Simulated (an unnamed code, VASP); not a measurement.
## Two plane-wave programs on KBa

```xyz
2
Lattice="4.6139 0.0000 0.0000 0.0000 4.6139 0.0000 0.0000 0.0000 6.2445" Properties=species:S:1:pos:R:3 pbc="T T T"
K     2.3069    2.3069    3.1223
Ba    0.0000    0.0000    0.0000
```

Alike in both runs: functional PBE; k mesh 4 × 4 × 4; occupations gaussian, width 0.1 eV; no spin polarisation.

The unnamed code relaxed the structure, and its values are those at the end. VASP's run is a single point on that final structure, the one shown.

|  | VASP | unnamed code |
| --- | --- | --- |
| version | VASP 6.6.1 | unnamed code |
| potentials or method | VASP PAW PBE potentials, release 64 (K_sv, Ba_sv) | scalar-relativistic, plane waves, PAW |
| plane-wave cutoff (eV) | 520 | 420 |
| valence electrons in the cell | 19 | 19 |

|  | VASP | unnamed code | unnamed code less VASP |
| --- | --- | --- | --- |
| gap on the k mesh at the Fermi level (eV) | none | none | - |
| pressure (GPa) | 0.2 | 0.2 | 0.00 |

A gap of «none» marks a metal or a gap that the smearing closes. The functional is the same, so the differences come from potentials, cutoffs and numerics.

Spin-orbit coupling is off throughout.

Time and hardware:

- unnamed code: 17 s of wall time on 1 thread of an Arm Neoverse V1, started by `dft run input.yaml --threads 1 --pin off --max-ram 2560MiB --backend cpu --events-out ev --progress --plain --runs-dir out`.

Each run was timed once on a host shared with other jobs, which can slow it. The unnamed code's time covers its whole relaxation, of 8 steps. The unnamed code was a development build. These times show the scale of the cost.
